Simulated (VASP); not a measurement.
A run of VASP 6.6.1 is set up as follows.

INCAR

```
SYSTEM = MgSe
PREC     = Accurate       ! precision mode
ENCUT    = 600            ! plane-wave cutoff, eV
EDIFF    = 1E-6           ! SCF threshold, eV
ISMEAR   = 0              ! smearing method
SIGMA    = 0.02           ! smearing width, eV
LREAL    = .FALSE.        ! projectors in reciprocal space
LASPH    = .TRUE.         ! aspherical terms in the spheres
NELM     = 120            ! most SCF steps
ALGO     = Normal         ! electronic algorithm
ISIF     = 2              ! what is computed and relaxed
LWAVE    = .FALSE.        ! write WAVECAR
LCHARG   = .FALSE.        ! write CHGCAR
GGA      = PS             ! functional
NBANDS   = 11             ! bands
GGA_COMPAT= .FALSE.
```

File KPOINTS:

```
Automatic mesh
0
G
  6 6 6
  0 0 0
```

The input POSCAR:

```
MgSe
1.0
    0.0170519977      2.9812457832      2.9517825794
    2.9812457832      0.0170519977      2.9517825794
    2.9982977809      2.9982977809      0.0000000000
Mg Se
1 1
Direct
    0.0011493325      0.0011493325     -0.0011493325
    0.2488506675      0.2488506675      0.2511493325
```

Potentials or basis: VASP PAW PBE potentials, release 64 (Mg, Se).

Command:

```console
$ cat potpaw_PBE.64/Mg/POTCAR potpaw_PBE.64/Se/POTCAR > POTCAR
$ mpirun -np 1 vasp_std > vasp.out
```

(1) Estimate the pressure.

(2) Estimate the band gap on the k mesh.

## Answers

(1) -0.1 GPa.

(2) 2.48 eV.

Caveat: the cell differs from its parent crystal (strained cell); the PAW data sets were made with another functional, which shifts forces and pressure a little.

Timing: the PBEsol single point behind this (2 atoms in its input) took 42 s (wall time) on one MPI rank of AMD EPYC 7R43 (Zen 3). The host was shared, so the time is rough.
